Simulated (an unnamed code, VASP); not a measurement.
Be2C: VASP beside the unnamed code

INCAR

```
PREC = Accurate
ENCUT = 600
EDIFF = 1E-6
ISMEAR = 0
SIGMA = 0.02
LREAL = False
LASPH = True
NELM = 120
ALGO = Normal
ISIF = 2
LWAVE = False
LCHARG = False
GGA = PE
NBANDS = 11
GGA_COMPAT = False
```

KPOINTS

```
Automatic mesh
0
Gamma
  12 12 12
```

The input POSCAR:

```
Be2C
1.0
    0.0000000000      2.1204443000      2.1204443000
    2.1204443000      0.0000000000      2.1204443000
    2.1204443000      2.1204443000      0.0000000000
Be C
2 1
Direct
    0.2500000000      0.2500000000      0.2500000000
    0.7500000000      0.7500000000      0.7500000000
    0.0000000000      0.0000000000      0.0000000000
```

Input for the unnamed code:

```yaml
crystal:
  lattice:
    - [0.0, 2.1204443, 2.1204443]
    - [2.1204443, 0.0, 2.1204443]
    - [2.1204443, 2.1204443, 0.0]
  atoms:
    - { symbol: Be, position: [0.25, 0.25, 0.25] }
    - { symbol: Be, position: [0.75, 0.75, 0.75] }
    - { symbol: C, position: [0.0, 0.0, 0.0] }
basis:
  ecutwfc: 420
kpoints:
  mp_grid: { grid: [12, 12, 12] }
hamiltonian:
  xc: pbe
scf:
  occupations: { method: gaussian, width: 0.02 }
output:
  forces: true
  stress: true
  eigenvalues: true
```

Alike in both runs: task single point; functional PBE; k mesh 12 × 12 × 12; occupations gaussian, width 0.02 eV; no spin polarisation.

|  | VASP | unnamed code |
| --- | --- | --- |
| version | VASP 6.6.1 | unnamed code |
| potentials or method | VASP PAW PBE potentials, release 64 (Be, C) | scalar-relativistic, plane waves, PAW |
| plane-wave cutoff (eV) | 600 | 420 |
| valence electrons in the cell | 8 | 8 |

VASP gave:

* gap on the k mesh at the Fermi level (eV): 1.18
* least direct gap on the mesh (eV): 4.24
* pressure (GPa): 14.1

What did the unnamed code give for the same quantities?

gap on the k mesh at the Fermi level (eV): 1.20; least direct gap on the mesh (eV): 4.25; pressure (GPa): 13.8.

With one functional, cell and mesh, what is left measures potentials, basis and numerics.

Time and hardware:

|  | VASP | unnamed code |
| --- | --- | --- |
| wall time | not given | 2 s |
| run on | 1 core | 1 thread |
| processor | Intel Xeon 8259CL | not recorded |
| launch command | `mpirun -np 1 vasp_std > vasp.out` | `dft run input.yaml --threads 1 --pin off --max-ram 1331MiB --backend cpu --events-out ev --progress --plain --runs-dir out` |

Each time is that of a single run on a shared host, so it is rough. A run may also have computed things that aren't shown. The unnamed code was a development build. These times show the scale of the cost.
